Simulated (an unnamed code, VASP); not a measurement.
Mg3Sb2: VASP beside the unnamed code

Contents of INCAR:

```
SYSTEM = Mg3Sb2
PREC = Accurate
ENCUT = 600
EDIFF = 1E-7
ISMEAR = 0
SIGMA = 0.01
LREAL = .FALSE.
LASPH = .TRUE.
NELM = 120
ALGO = Normal
ISIF = 3
LWAVE = .FALSE.
LCHARG = .FALSE.
GGA = PE
IVDW = 12
IBRION = 2
NSW = 70
EDIFFG = -0.005
GGA_COMPAT = .FALSE.
NELMIN = 4
```

KPOINTS

```
Automatic mesh
0
G
  12 12 6
  0 0 0
```

Contents of POSCAR:

```
Mg3Sb2
1.0
    4.5938676660      0.0000000000      0.0000000000
   -2.2969338330      3.9784061003      0.0000000000
    0.0000000000      0.0000000000      7.2742753392
Mg Sb
3 2
Direct
    0.3333333333      0.6666666667      0.6319626151
    0.6666666667      0.3333333333      0.3680373849
    0.0000000000      0.0000000000      0.0000000000
    0.3333333333      0.6666666667      0.2256274637
    0.6666666667      0.3333333333      0.7743725363
```

Input for the unnamed code:

```yaml
crystal:
  lattice:
    - [4.593867666, 0.0, 0.0]
    - [-2.296933833, 3.9784061003, 0.0]
    - [0.0, 0.0, 7.2742753392]
  atoms:
    - { symbol: Mg, position: [0.3333333333, 0.6666666667, 0.6319626151] }
    - { symbol: Mg, position: [0.6666666667, 0.3333333333, 0.3680373849] }
    - { symbol: Mg, position: [0.0, 0.0, 0.0] }
    - { symbol: Sb, position: [0.3333333333, 0.6666666667, 0.2256274637] }
    - { symbol: Sb, position: [0.6666666667, 0.3333333333, 0.7743725363] }
basis:
  ecutwfc: 420
kpoints:
  mp_grid: { grid: [12, 12, 6] }
hamiltonian:
  xc: pbe
  dispersion: d3bj
scf:
  occupations: { method: gaussian, width: 0.01 }
output:
  forces: true
  stress: true
  eigenvalues: true
relax:
  adjacent_minimum: "off"
  f_tol: 0.005
  max_steps: 50
  cell: { stress_tol: 0.05 }
```

Alike in both runs: task relaxation of cell and atoms; functional PBE; dispersion D3(BJ); k mesh 12 × 12 × 6; occupations gaussian, width 0.01 eV; no spin polarisation.

```csv
,VASP,unnamed code
version,VASP 6.6.1,unnamed code
potentials or method,"VASP PAW PBE potentials, release 64 (Mg, Sb)","scalar-relativistic, plane waves, PAW"
plane-wave cutoff (eV),600,420
valence electrons in the cell,16,60
```

```csv
,VASP,unnamed code,unnamed code less VASP
"gap on the k mesh at the Fermi level, each at its own relaxed structure (eV)",0.11,0.14,+0.028
relaxed volume (Å³/atom),25.29,25.29,+0.001
relaxed length of the cell vector where the two differ most in proportion (Å),7.144,7.145,+0.0007
```

VASP's potentials hold 16 valence electrons a cell and the unnamed code's 60, so a difference there can come from the potentials and not from the codes.

Spin-orbit coupling is off throughout.

Time and hardware:

|  | VASP | unnamed code |
| --- | --- | --- |
| wall time | not given | 15 s |
| run on | 1 core | 2 threads |
| processor | virtual AMD Turin | AMD EPYC 9B45 (Zen 5) |
| launch command | `mpirun -np 1 vasp_std > vasp.out` | `dft run input.yaml --threads 2 --pin off --max-ram 5120MiB --backend cpu --events-out ev --progress --plain --runs-dir out` |

Each run was timed once on a host shared with other jobs, which can slow it. The unnamed code's time covers its whole relaxation, of 4 steps. The unnamed code was a development build. These times show the scale of the cost.
